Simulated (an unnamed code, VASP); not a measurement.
## BaO: VASP beside the unnamed code

Contents of INCAR:

```
PREC = Accurate
ENCUT = 600
EDIFF = 1E-6
ISMEAR = -1
SIGMA = 0.02
LREAL = False
LASPH = True
NELM = 120
ALGO = Normal
ISIF = 2
LWAVE = False
LCHARG = True
LELF = True
LVHAR = True
NBANDS = 15
GGA_COMPAT = False
```

KPOINTS

```
regular mesh
0
Gamma
  8 8 8
```

Contents of POSCAR:

```
BaO
1.0
    0.0000000000      2.8039352617      2.8039352617
    2.8039352617      0.0000000000      2.8039352617
    2.8039352617      2.8039352617      0.0000000000
Ba O
1 1
Direct
    0.0000000000      0.0000000000      0.0000000000
    0.5000000000      0.5000000000      0.5000000000
```

Input for the unnamed code:

```yaml
crystal:
  lattice:
    - [0.0, 2.8039352617, 2.8039352617]
    - [2.8039352617, 0.0, 2.8039352617]
    - [2.8039352617, 2.8039352617, 0.0]
  atoms:
    - { symbol: Ba, position: [0.0, 0.0, 0.0] }
    - { symbol: O, position: [0.5, 0.5, 0.5] }
kpoints:
  mp_grid: { grid: [8, 8, 8] }
  band_path:
    path:
      - [0.0, 0.0, 0.0]
      - [0.5, 0.0, 0.5]
      - [0.625, 0.25, 0.625]
      - [0.375, 0.375, 0.75]
      - [0.0, 0.0, 0.0]
      - [0.5, 0.5, 0.5]
      - [0.5, 0.25, 0.75]
      - [0.5, 0.0, 0.5]
    npoints: 5
scf:
  occupations: { method: fermi_dirac, width: 0.02 }
hamiltonian:
  xc: lda
  pseudopotentials: { kind: all_electron, lapw: { basis_error: 0.0005 } }
output:
  forces: true
  stress: true
  eigenvalues: true
```

Change from the starting cell: volume scaled by 1.06.

Alike in both runs: task single point; functional LDA; k mesh 8 × 8 × 8; occupations fermi-dirac, width 0.02 eV; no spin polarisation.

```csv
,VASP,unnamed code
version,VASP 6.6.1,unnamed code
potentials or method,"VASP PAW LDA potentials, release 64 (Ba_sv, O), cutoff 600 eV","all-electron LAPW, scalar-relativistic"
```

```tsv
	VASP	unnamed code	unnamed code less VASP
gap on the k mesh at the Fermi level (eV)	1.95	2.03	+0.072
pressure (GPa)	-5.1	-6.5	-1.46
```

LDA's correlation is that of Perdew and Zunger in VASP and of Perdew and Wang (1992) in the unnamed code. The unnamed code ran all-electron here, and VASP with PAW potentials.

Neither program's run includes spin-orbit coupling.

Cost of the runs:

- unnamed code: 6.5 s of wall time on 1 thread of an Intel Xeon Platinum 8488C (Sapphire Rapids), started by `dft run input.yaml --threads 1 --pin off --max-ram 3072MiB --backend cpu --events-out ev --progress --plain --runs-dir out`.

Each run was timed once on a shared host, so it is rough. A run may also have computed things that aren't shown. The unnamed code was a development build. These times show the scale of the cost.
